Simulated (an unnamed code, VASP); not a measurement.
Two plane-wave programs on GaP

```
CELL_PARAMETERS angstrom
3.95872 0.00000 0.00000
-1.97936 3.36113 0.00000
0.00000 0.00000 28.00000
ATOMIC_POSITIONS crystal
Ga 0.33333 0.66667 0.50706
P 0.66667 0.33333 0.49294
```

Change from the starting cell: strain along x +0.020, atoms relaxed.

Alike in both runs: task relaxation of the atoms; functional PBE; dispersion D3(BJ); k mesh 9 × 9 × 1; occupations gaussian, width 0.02 eV; no spin polarisation.

```csv
,VASP,unnamed code
version,VASP 6.6.1,unnamed code
potentials or method,"VASP PAW PBE potentials, release 64 (Ga_d, P), cutoff 450 eV","scalar-relativistic, plane waves, PAW"
valence electrons in the cell,18,18
```

```csv
,VASP,unnamed code,unnamed code less VASP
"gap on the k mesh at the Fermi level, each at its own relaxed structure (eV)",1.46,1.46,-0.003
```

The unnamed code's warnings: stress scf threshold loose.
